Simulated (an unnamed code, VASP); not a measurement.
# One calculation of Ir, two programs

```xyz
2
Lattice="2.7514 0.0000 0.0000 -1.3757 2.3828 0.0000 0.0000 0.0000 4.4623" Properties=species:S:1:pos:R:3 pbc="T T T"
Ir    0.0000    1.5885    1.1156
Ir    1.3757    0.7943    3.3467
```

Alike in both runs: task single point; functional HSE06; k mesh 6 × 6 × 4; occupations fermi-dirac, width 0.05 eV; no spin polarisation.

|  | VASP | unnamed code |
| --- | --- | --- |
| version | VASP 6.6.1 | unnamed code |
| potentials or method | VASP PAW PBE potentials, release 64 (Ir) | unnamed-code PAW |
| plane-wave cutoff (eV) | 520 | 420 |
| valence electrons in the cell | 18 | 34 |

|  | VASP | unnamed code | unnamed code less VASP |
| --- | --- | --- | --- |
| gap on the k mesh at the Fermi level (eV) | none | none | - |
| pressure (GPa) | -12.8 | -15.1 | -2.29 |
| traceless stress, the component that is largest in VASP (GPa) | -5.64 | -5.74 | -0.100 |

A gap of «none» marks a metal or a gap that the smearing closes. VASP's potentials hold 18 valence electrons a cell and the unnamed code's 34, so a difference there can come from the potentials and not from the codes.

The k mesh is coarse, so the values compare programs but aren't converged. Spin-orbit coupling is off throughout.

How long it took:

- unnamed code: 9.2 s of wall time on 1 NVIDIA H100 GPU, with 2 threads of an AMD EPYC 7R13 (Zen 3).

Each time is that of a single run on a shared host, so it is rough. A run may also have computed things that aren't shown. The unnamed code was a development build.
